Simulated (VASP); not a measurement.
MnSnF6, 8 atoms in the cell. The structure is trigonal, space group R-3 (No. 148). Conventional cell: a = 5.410 Å, b = 5.410 Å, c = 14.136 Å, α = 90.00°, β = 90.00°, γ = 120.00°. Within 3.2 Å of Mn (site symmetry -3) lie 6 F at 2.44 Å. Within 2.7 Å of Sn (site symmetry -3) lie 6 F at 2.05 Å. F (site symmetry 1) has 1 Sn at 2.05 Å and 1 Mn at 2.44 Å and 1 F at 2.62 Å within 2.7 Å. 

```yaml
Program: VASP 6.6.1
Task: single point
Functional: LDA
Potentials_or_basis: VASP PAW LDA potentials, release 64 (Mn_pv, Sn_d, F)
Cutoff: 520 eV
k_mesh: 4 × 4 × 4
Occupations: gaussian, width 0.05 eV
Spin: collinear spin, ferromagnetic start
Starting_moments: "[5.0, 0.0, 0.0, 0.0, 0.0, 0.0, 0.0, 0.0] μB"
Hubbard_terms: Mn d U = 2.0 eV
Dipole_correction: no
Further_INCAR_settings: ALGO = Normal; EDIFF = 1e-07; NBANDS = 48
```

Potentials or basis: VASP PAW LDA potentials, release 64 (Mn_pv, Sn_d, F).

Run with:

```bash
$ cat potpaw_LDA.64/Mn_pv/POTCAR potpaw_LDA.64/Sn_d/POTCAR potpaw_LDA.64/F/POTCAR > POTCAR
$ mpirun -np 1 vasp_std > vasp.out
```

Hardware: 1 thread of Intel(R) Xeon(R) 6975P-C (Granite Rapids), on a shared host.

Q: Estimate the wall time of this run.

A: Wall time 2.2 min on 1 thread of Intel(R) Xeon(R) 6975P-C (Granite Rapids), on a shared host, peak memory 0.3 GiB. Counts: scf iterations 17, k points 14.
